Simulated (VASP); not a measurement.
Wanted: the native input for a VASP 6.6.1 run.

```yaml
Task: single point
Functional: PBE
Potentials_or_basis: VASP PAW PBE potentials, release 64 (Ga_d, N)
Cutoff: 520 eV
k_mesh: 9 × 9 × 1
Occupations: gaussian, width 0.1 eV
Spin: no spin polarisation
Dipole_correction: yes
Further_INCAR_settings: ALGO = Normal; EDIFF = 1e-06; NBANDS = 16; NELMDL = -8
```

The structure of GaN lies in POSCAR:

```
GaN
1.0
    3.2121506485      0.0000000000      0.0000000000
   -1.6060753242      2.7818040624      0.0000000000
    0.0000000000      0.0000000000     28.0000000000
Ga N
1 1
Direct
    0.3333333333      0.6666666667      0.4999999723
    0.6666666667      0.3333333333      0.5000000277
```

One way to write it, as run:

INCAR

```
SYSTEM = GaN
PREC = Accurate ; ENCUT = 520
EDIFF = 1E-6 ; ISMEAR = 0
SIGMA = 0.1 ; LREAL = .FALSE.
LASPH = .TRUE. ; NELM = 120
ALGO = Normal ; ISIF = 2
LWAVE = .FALSE. ; LCHARG = .TRUE.
LDIPOL = .TRUE. ; IDIPOL = 3
DIPOL = 0.5 0.5 0.500 ; GGA = PE
LELF = .TRUE. ; LVHAR = .TRUE.
LVACPOTAV = .TRUE. ; NBANDS = 16
GGA_COMPAT = .FALSE. ; NELMDL = -8
```

KPOINTS

```
Automatic mesh
0
G
  9 9 1
  0 0 0
```

Potentials or basis: VASP PAW PBE potentials, release 64 (Ga_d, N).

Command:

```sh
$ cat potpaw_PBE.64/Ga_d/POTCAR potpaw_PBE.64/N/POTCAR > POTCAR
$ mpirun -np 1 vasp_std > vasp.out
```

It gave:

| Property | Result |
| --- | --- |
| Band gap on the k mesh | 2.16 eV (least direct gap 2.47 eV) |

Wall time 100 s on 1 thread of Intel Xeon 8481C, on a shared host, peak memory 0.35 GiB.
